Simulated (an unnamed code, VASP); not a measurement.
**Two plane-wave programs on ZrGa3As4**

```xyz
8
Lattice="5.4708 0.0000 0.0000 0.0000 5.4708 0.0000 0.0000 0.0000 5.4708" Properties=species:S:1:pos:R:3 pbc="T T T"
Zr    2.7354    2.7354    2.7354
Ga    2.7354    0.0000    0.0000
Ga    0.0000    2.7354    0.0000
Ga    0.0000    0.0000    2.7354
As    0.0000    2.7354    2.7354
As    2.7354    0.0000    2.7354
As    2.7354    2.7354    0.0000
As    0.0000    0.0000    0.0000
```

Alike in both runs: functional PBE; k mesh 8 × 8 × 8; occupations gaussian, width 0.1 eV; no spin polarisation.

The unnamed code relaxed the structure, and its values are those at the end. VASP's run is a single point on that final structure, the one shown.

|  | VASP | unnamed code |
| --- | --- | --- |
| version | VASP 6.6.1 | unnamed code |
| potentials or method | VASP PAW PBE potentials, release 64 (Zr_sv, Ga_d, As) | scalar-relativistic, plane waves, PAW |
| plane-wave cutoff (eV) | 520 | 420 |
| valence electrons in the cell | 71 | 111 |

|  | VASP | unnamed code | unnamed code less VASP |
| --- | --- | --- | --- |
| gap on the k mesh at the Fermi level (eV) | none | none | - |
| pressure (GPa) | 0.2 | 0.0 | -0.19 |

A gap of «none» marks a metal or a gap that the smearing closes. VASP's potentials hold 71 valence electrons a cell and the unnamed code's 111, so a difference there can come from the potentials and not from the codes.

How long it took:

- unnamed code: 96 s of wall time on 1 thread of an Arm Neoverse V2, started by `dft run input.yaml --threads 1 --pin off --max-ram 2048MiB --backend cpu --events-out ev --progress --plain --runs-dir out`.

Each time is that of a single run on a host shared with other jobs, which can slow it. The unnamed code's time covers its whole relaxation, of 4 steps. The unnamed code was a development build. These times show the scale of the cost.
